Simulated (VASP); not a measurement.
# WSe2 in VASP: single point with PBEsol+D4

Aim: the single point of WSe2 with PBEsol+D4.

All numbers are computed with VASP 6.6.1; they aren't measurements. Logs are shortened: lines on timing, memory, paths and dates and some standing lists are left out, and cuts for length are marked.

### Step 1. The cell of the first run

The cell holds a sheet with vacuum, 3 atoms: a = 3.250 Å, b = 3.250 Å, c = 30.520 Å, α = 90.00°, β = 90.00°, γ = 120.00°.

### Step 2. Single point, PBEsol+D4

The input, INCAR:

```
PREC = Accurate
ENCUT = 400
EDIFF = 1E-6
ISMEAR = 0
SIGMA = 0.03
LREAL = False
LASPH = True
NELM = 120
ALGO = Normal
ISIF = 2
LWAVE = False
LCHARG = False
LDIPOL = True
IDIPOL = 3
DIPOL = 0.5 0.5 0.284
GGA = PS
IVDW = 13
NBANDS = 20
GGA_COMPAT = False
NELMDL = -8
```

The input, KPOINTS:

```
Automatic mesh
0
Gamma
  12 12 1
```

The input, POSCAR:

```
WSe2
1.0
    3.2499138598      0.0000000000      0.0000000000
   -1.6249569299      2.8145079627      0.0000000000
    0.0000000000      0.0000000000     30.5199999966
Se W
2 1
Direct
    0.6666666667      0.3333333333      0.2294236844
    0.6666666667      0.3333333333      0.3393836551
    0.3333333333      0.6666666667      0.2844036698
```

Potentials or basis: VASP PAW PBE potentials, release 64 (Se, W_sv).

On the command line:

```console
$ cat potpaw_PBE.64/Se/POTCAR potpaw_PBE.64/W_sv/POTCAR > POTCAR
$ mpirun -np 1 vasp_std > vasp.out
```

OUTCAR:

```text
PREC = Accurate
   ENCUT = 400
   EDIFF = 1E-6
   ISMEAR = 0
   LREAL = False
   LASPH = True
   NELM = 120
   ISIF = 2
   GGA = PS
   IVDW = 13
   NELMDL = -8

 ion  position               nearest neighbor table
   1  0.667  0.333  0.229-   3 2.52   3 2.52   3 2.52
   2  0.667  0.333  0.339-   3 2.52   3 2.52   3 2.52
   3  0.333  0.667  0.284-   2 2.52   2 2.52   2 2.52   1 2.52   1 2.52   1 2.52

  LATTYP: Found a hexagonal cell.
 ALAT       =     3.2499138598
 C/A-ratio  =     9.3910181356

  Lattice vectors:

 A1 = (   3.2499138598,   0.0000000000,   0.0000000000)
 A2 = (  -1.6249569299,   2.8145079627,   0.0000000000)
 A3 = (   0.0000000000,   0.0000000000,  30.5199999966)

Analysis of symmetry for initial positions (statically):
=====================================================================
 Subroutine PRICEL returns:
 Original cell was already a primitive cell.

 Routine SETGRP: Setting up the symmetry group for a
 hexagonal supercell.

 Subroutine GETGRP returns: Found 12 space group operations
 (whereof  6 operations were pure point group operations)
 out of a pool of 24 trial point group operations.

The static configuration has the point symmetry C_3v.
 The point group associated with its full space group is D_3h.

Analysis of symmetry for dynamics (positions and initial velocities):
=====================================================================
 Subroutine PRICEL returns:
 Original cell was already a primitive cell.

 Routine SETGRP: Setting up the symmetry group for a
 hexagonal supercell.

 Subroutine GETGRP returns: Found 12 space group operations
 (whereof  6 operations were pure point group operations)
 out of a pool of 24 trial point group operations.

The dynamic configuration has the point symmetry C_3v.
 The point group associated with its full space group is D_3h.

 Subroutine INISYM returns: Found 12 space group operations
 (whereof  6 operations are pure point group operations),
 and found     1 'primitive' translations

----------------------------------------------------------------------------------------

                                     Primitive cell

  volume of cell :     279.1636

  direct lattice vectors                    reciprocal lattice vectors
     3.249913860  0.000000000  0.000000000     0.307700463  0.177650945  0.000000000
    -1.624956930  2.814507963  0.000000000     0.000000000  0.355301891  0.000000000
     0.000000000  0.000000000 30.519999997     0.000000000  0.000000000  0.032765400

  length of vectors
     3.249913860  3.249913860 30.519999997     0.355301891  0.355301891  0.032765400

  position of ions in fractional coordinates (direct lattice)
     0.666666667  0.333333333  0.229423684
     0.666666667  0.333333333  0.339383655
     0.333333333  0.666666667  0.284403670

  ion indices of the primitive-cell ions
   primitive index   ion index
                 1           1
                 2           2
                 3           3

----------------------------------------------------------------------------------------

 KPOINTS: Automatic mesh

Automatic generation of k-mesh.
 Grid dimensions read from file:
 generate k-points for:   12   12    1

 Generating k-lattice:

  Cartesian coordinates                     Fractional coordinates (reciprocal lattice)
     0.025641705  0.014804245  0.000000000     0.083333333 -0.000000000  0.000000000
     0.000000000  0.029608491  0.000000000     0.000000000  0.083333333  0.000000000
     0.000000000  0.000000000  0.032765400     0.000000000  0.000000000  1.000000000

  Length of vectors
     0.029608491  0.029608491  0.032765400

  Shift w.r.t. Gamma in fractional coordinates (k-lattice)
     0.000000000  0.000000000  0.000000000

 Subroutine IBZKPT returns following result:
 ===========================================

 Found     19 irreducible k-points:

 Following reciprocal coordinates:
            Coordinates               Weight
  0.000000  0.000000  0.000000      1.000000
  0.083333 -0.000000  0.000000      6.000000
  0.166667 -0.000000  0.000000      6.000000
  0.250000  0.000000  0.000000      6.000000
  0.333333 -0.000000  0.000000      6.000000
  0.416667  0.000000  0.000000      6.000000
[... 11 lines left out ...]
  0.333333  0.250000  0.000000     12.000000
  0.333333  0.333333  0.000000      2.000000
   k-points           NKPTS =     19   k-points in BZ     NKDIM =     19   number of bands    NBANDS=     20
   number of dos      NEDOS =    301   number of ions     NIONS =      3
   total plane-waves  NPLWV = 115200
   dimension x,y,z NGX =    24 NGY =   24 NGZ =  200
   dimension x,y,z NGXF=    48 NGYF=   48 NGZF=  400
   ions per type =               2   1
   NGX,Y,Z   is equivalent  to a cutoff of  12.28, 12.28, 10.89 a.u.
   NGXF,Y,Z  is equivalent  to a cutoff of  24.55, 24.55, 21.79 a.u.
 SYSTEM =  unknown system
   PREC   = accura    normal or accurate (medium, high low for compatibility)
   ISTART =      0    job   : 0-new  1-cont  2-samecut
   ICHARG =      2    charge: 1-file 2-atom 10-const
   ISPIN  =      1    spin polarized calculation?
   LNONCOLLINEAR =      F non collinear calculations
   LSORBIT =      F    spin-orbit coupling
   LASPH  =      T    aspherical Exc in radial PAW
   ENCUT  =  400.0 eV  29.40 Ry    5.42 a.u.   5.30  5.30 49.77*2*pi/ulx,y,z
   NELM   =    120;   NELMIN=  2; NELMDL= -8     # of ELM steps
   EDIFF  = 0.1E-05   stopping-criterion for ELM
   LREAL  =      F    real-space projection
   EDIFFG = 0.1E-04   stopping-criterion for IOM
   NSW    =      0    number of steps for IOM
   IBRION =     -1    ionic relax: 0-MD 1-quasi-New 2-CG
   NFREE  =      0    steps in history (QN), initial steepest desc. (CG)
   ISIF   =      2    stress and relaxation
   ISYM   =      2    0-nonsym 1-usesym 2-fastsym
   POTIM  = 0.5000    time-step for ionic-motion
   TEBEG  =    0.0;   TEEND  =   0.0 temperature during run
   PSTRESS=    0.0 pullay stress
   NELECT =      26.0000    total number of electrons
   NUPDOWN=      -1.0000    fix difference up-down
   EMIN   =  10.00;   EMAX   =-10.00  energy-range for DOS
   EFERMI =   0.00;   METHOD = LEGACY
   ISMEAR =     0;   SIGMA  =   0.03  broadening in eV -4-tet -1-fermi 0-gaus
   EFERMI_NEDOS =   21; number of points for ismear=-14 and -15
   IALGO  =     38    algorithm
   IMIX   =      4    mixing-type and parameters
     AMIX     =   0.40;   BMIX     =  1.00
     AMIX_MAG =   1.60;   BMIX_MAG =  1.00
  volume/ion in A,a.u.               =      93.05       627.96
  Fermi-wavevector in a.u.,A,eV,Ry     =   0.742072  1.402314  7.492342  0.550672
  Thomas-Fermi vector in A             =   1.836864
   LORBIT       =      0    0 simple, 1 ext, 2 COOP (PROOUT), +10 PAW based schemes
   GGA     = PS    functional components
   LHFCALC =     F    Hartree Fock is set to
   AEXX    =    0.0000 exact exchange contribution
   IVDW    =    13    specifies the selected vdW correction
   LEPSILON=     F    determine dielectric tensor
   LRPA    =     F    only Hartree local field effects (RPA)
 non-spin polarized calculation
 Gauss-broadening in eV      SIGMA  =   0.03
  energy-cutoff  :      400.00
  volume of cell :      279.16
 maximum number of plane-waves:      5105
 NGX is ok and might be reduce to    24

 dipolmoment           0.000000      0.000000     -0.000017 electrons x Angstroem

 number of electron      26.0000002 magnetization

 dipolmoment           0.000000      0.000000      0.000004 electrons x Angstroem

 Free energy of the ion-electron system (eV)
  ---------------------------------------------------
  ext. energy  EPLUGINS =         0.00000000
  ---------------------------------------------------
  free energy    TOTEN  =       -23.22936494 eV

  energy without entropy =      -23.22936494  energy(sigma->0) =      -23.22936494

 E-fermi :  -2.5358     XC(G=0):  -2.6842

 val. band max:       -2.7365545141   @ k =   0.3333   0.3333   0.0000
 cond. band min:      -1.0737949043   @ k =   0.1667   0.1667   0.0000
 fundamental gap:      1.6627596098
 Fermi energy:        -2.5357520603

 k-point     1 :       0.0000    0.0000    0.0000
  band No.  band energies     occupation
      1     -76.6562      2.00000
      2     -40.9375      2.00000
      3     -40.7656      2.00000
      4     -40.7656      2.00000
      5     -17.7063      2.00000
      6     -16.4053      2.00000
[... 12 lines left out ...]
     19       2.0684      0.00000
     20       2.4058      0.00000

 k-point     2 :       0.0833   -0.0000    0.0000
  band No.  band energies     occupation
      1     -76.6553      2.00000
      2     -40.9340      2.00000
      3     -40.7839      2.00000
      4     -40.7698      2.00000
      5     -17.5952      2.00000
      6     -16.3490      2.00000
[... 12 lines left out ...]
     19       2.2103      0.00000
     20       2.5662      0.00000

 k-point     3 :       0.1667   -0.0000    0.0000
  band No.  band energies     occupation
      1     -76.6530      2.00000
      2     -40.9244      2.00000
      3     -40.8335      2.00000
      4     -40.7815      2.00000
      5     -17.2760      2.00000
      6     -16.1876      2.00000
[... 12 lines left out ...]
     19       2.6126      0.00000
     20       2.9734      0.00000

 k-point     4 :       0.2500    0.0000    0.0000
  band No.  band energies     occupation
      1     -76.6499      2.00000
      2     -40.9113      2.00000
      3     -40.9005      2.00000
      4     -40.7973      2.00000
      5     -16.7939      2.00000
      6     -15.9461      2.00000
[... 12 lines left out ...]
     19       3.2384      0.00000
     20       3.6151      0.00000

 k-point     5 :       0.3333   -0.0000    0.0000
  band No.  band energies     occupation
      1     -76.6468      2.00000
      2     -40.9668      2.00000
      3     -40.8981      2.00000
      4     -40.8130      2.00000
      5     -16.2350      2.00000
      6     -15.6737      2.00000
[... 12 lines left out ...]
     19       3.9513      0.00000
     20       3.9816      0.00000

 k-point     6 :       0.4167    0.0000    0.0000
  band No.  band energies     occupation
      1     -76.6445      2.00000
      2     -41.0148      2.00000
      3     -40.8885      2.00000
      4     -40.8246      2.00000
      5     -15.7495      2.00000
      6     -15.4480      2.00000
[... 12 lines left out ...]
     19       4.1994      0.00000
     20       4.2604      0.00000

 k-point     7 :       0.5000    0.0000    0.0000
  band No.  band energies     occupation
      1     -76.6437      2.00000
      2     -41.0323      2.00000
      3     -40.8849      2.00000
      4     -40.8288      2.00000
      5     -15.5475      2.00000
      6     -15.3584      2.00000
[... 12 lines left out ...]
     19       4.3477      0.00000
     20       4.4387      0.00000
[... 162 lines left out ...]
 k-point    15 :       0.3333    0.1667    0.0000
  band No.  band energies     occupation
      1     -76.6437      2.00000
      2     -40.9989      2.00000
      3     -40.8849      2.00000
      4     -40.8631      2.00000
      5     -15.5821      2.00000
      6     -15.3526      2.00000
[... 12 lines left out ...]
     19       4.8962      0.00000
     20       5.1415      0.00000

 k-point    16 :       0.4167    0.1667    0.0000
  band No.  band energies     occupation
      1     -76.6429      2.00000
      2     -41.0105      2.00000
      3     -40.8819      2.00000
      4     -40.8704      2.00000
      5     -15.4043      2.00000
      6     -15.2700      2.00000
[... 12 lines left out ...]
     19       5.3383      0.00000
     20       5.6402      0.00000

 k-point    17 :       0.2500    0.2500    0.0000
  band No.  band energies     occupation
      1     -76.6437      2.00000
      2     -40.9831      2.00000
      3     -40.8849      2.00000
      4     -40.8792      2.00000
      5     -15.5933      2.00000
      6     -15.3507      2.00000
[... 12 lines left out ...]
     19       4.7585      0.00000
     20       5.1542      0.00000

 k-point    18 :       0.3333    0.2500    0.0000
  band No.  band energies     occupation
      1     -76.6425      2.00000
      2     -40.9864      2.00000
      3     -40.9060      2.00000
      4     -40.8801      2.00000
      5     -15.3212      2.00000
      6     -15.2166      2.00000
[... 12 lines left out ...]
     19       4.4711      0.00000
     20       5.7471      0.00000

 k-point    19 :       0.3333    0.3333    0.0000
  band No.  band energies     occupation
      1     -76.6421      2.00000
      2     -40.9654      2.00000
      3     -40.9382      2.00000
      4     -40.8784      2.00000
      5     -15.2230      2.00000
      6     -15.1637      2.00000
[... 12 lines left out ...]
     19       3.8583      0.00000
     20       5.9830      0.00000

------------------------ aborting loop because EDIFF is reached ----------------------------------------

 vacuum level on the upper side and lower side of the slab       (xc-potential included)        -0.008        -0.009

  DFT-D4 for vdW energy calculation

  Edisp (eV):   -0.58293

  FORCE on cell =-STRESS in cart. coord.  units (eV):
  Direction    XX          YY          ZZ          XY          YZ          ZX
  --------------------------------------------------------------------------------------
  -------------------------------------------------------------------------------------
  Total       0.13004     0.13004     0.18892     0.00000    -0.00000     0.00000
  in kB       0.74631     0.74631     1.08422     0.00000    -0.00000     0.00000
  external pressure =        0.86 kB  Pullay stress =        0.00 kB

 VOLUME and BASIS-vectors are now :
 -----------------------------------------------------------------------------
  energy-cutoff  :      400.00
  volume of cell :      279.16
      direct lattice vectors                 reciprocal lattice vectors
     3.249913860  0.000000000  0.000000000     0.307700463  0.177650945  0.000000000
    -1.624956930  2.814507963  0.000000000     0.000000000  0.355301891  0.000000000
     0.000000000  0.000000000 30.519999997     0.000000000  0.000000000  0.032765400

 POSITION                                       TOTAL-FORCE (eV/Angst)
 -----------------------------------------------------------------------------------
      1.62496      0.93817      7.00201        -0.000000      0.000000     -0.061856
      1.62496      0.93817     10.35799        -0.000000      0.000000      0.061856
     -0.00000      1.87634      8.68000         0.000000     -0.000000     -0.000000
 -----------------------------------------------------------------------------------
    total drift:                                0.000000     -0.000000      0.000193

  FREE ENERGIE OF THE ION-ELECTRON SYSTEM (eV)
  ---------------------------------------------------
  free  energy   TOTEN  =       -23.8122994358 eV

  energy  without entropy=      -23.8122994358  energy(sigma->0) =      -23.81229944

 vacuum level on the upper side and lower side of the slab         2.372         2.372
```

Run time: 2 min. Hardware: 1 thread of Intel Xeon 8481C, shared host; peak memory 0.36 GiB.

Results:

```yaml
Free_energy: -23.8123 eV
Largest_force: 0.062 eV/Å
Band_gap_on_the_k_mesh: 1.66 eV (least direct gap 1.77 eV)
Dispersion_energy_per_atom: -0.194 eV
```

Forces in eV/Å, atoms in the order of the input:
```
Se   0.000  0.000 -0.062
Se   0.000  0.000  0.062
W    0.000  0.000  0.000
```

Caveat: the PAW data sets were made with another functional, which shifts forces and pressure a little; spin-orbit coupling is left out, which moves the levels of the heavy elements.
